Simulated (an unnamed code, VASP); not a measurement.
**One calculation of Cu, two programs**

```
Cu
1.0
     2.36920    0.00000    0.00000
     0.00000    2.36920    0.00000
     0.00000    0.00000    2.36920
Cu
1
Cartesian
  0.0000 0.0000 0.0000
```

Alike in both runs: functional r2SCAN; k mesh 24 × 24 × 24; occupations gaussian, width 0.1 eV; no spin polarisation.

The unnamed code relaxed the structure, and its values are those at the end. VASP's run is a single point on that final structure, the one shown.

```csv
,VASP,unnamed code
version,VASP 6.6.1,unnamed code
potentials or method,"VASP PAW PBE potentials, release 64 (Cu)","scalar-relativistic, plane waves, PAW"
plane-wave cutoff (eV),520,500
valence electrons in the cell,11,19
```

VASP gave:

```
gap on the k mesh at the Fermi level (eV) : none
pressure (GPa)                            : 0.5
```

Q: Estimate the unnamed code's values.

A: gap on the k mesh at the Fermi level (eV): none; pressure (GPa): 0.0.

VASP's potentials were made for PBE, not for r2SCAN. A gap of «none» marks a metal or a gap that the smearing closes. VASP's potentials hold 11 valence electrons a cell and the unnamed code's 19, so a difference there can come from the potentials and not from the codes.
